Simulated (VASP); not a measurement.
Runs of VASP 6.6.1 on Hf. The structure is that of space group P6_3/mmc (No. 194), or close to it. The cells are those of the table. 

```tsv
task	level	potentials or basis	cell	k mesh	cutoff (eV)	gap on the mesh (eV)	pressure (GPa)
electric field gradients	PBEsol	VASP PAW PBE potentials, release 64 (Hf_pv)	a = 3.197, b = 3.197, c = 5.058 Å, angles 90.0, 90.0, 120.0°, 2 atoms	4 × 4 × 3	400	none	(a)
single point	PBEsol	VASP PAW PBE potentials, release 64 (Hf_pv)	a = 3.175, b = 3.175, c = 5.024 Å, angles 90.0, 90.0, 120.0°, 2 atoms	12 × 12 × 7	500	none	(b)
electric field gradients	PBEsol	VASP PAW PBE potentials, release 64 (Hf_pv)	a = 3.197, b = 3.197, c = 5.058 Å, angles 90.0, 90.0, 120.0°, 2 atoms	19 × 19 × 11	400	none	-4.2
electric field gradients	LDA	VASP PAW LDA potentials, release 64 (Hf_pv)	a = 3.197, b = 3.197, c = 5.058 Å, angles 90.0, 90.0, 120.0°, 2 atoms	12 × 12 × 7	400	none	-7.7
single point	PBEsol	VASP PAW PBE potentials, release 64 (Hf_pv)	a = 3.218, b = 3.218, c = 5.091 Å, angles 90.0, 90.0, 120.0°, 2 atoms	12 × 12 × 7	500	none	-6.0
```

Alike in all rows: no spin polarisation; smearing fermi-dirac 0.05 eV.

Estimate the missing entries.

(a) -3.8; (b) -2.0.

Caveats: some runs use coarse meshes; spin-orbit coupling is left out, which moves the levels of the heavy elements; the PAW data sets were made with another functional, which shifts forces and pressure a little (at least some runs); the cell stands under tension (at least some runs).

A k mesh can miss the band edges, and the runs leave out spin-orbit coupling on Hf.

A gap of «none» marks levels without a gap at the run's occupations.

Run times: 5 timed runs behind this (inputs of 2 atoms) needed 9.1 s to 2.6 min of wall time each (median 31 s), on one MPI rank of Intel Xeon (Emerald Rapids) or Intel Xeon 8481C. Launch command: `mpirun -np 1 vasp_std > vasp.out`. The hosts were shared with other jobs.
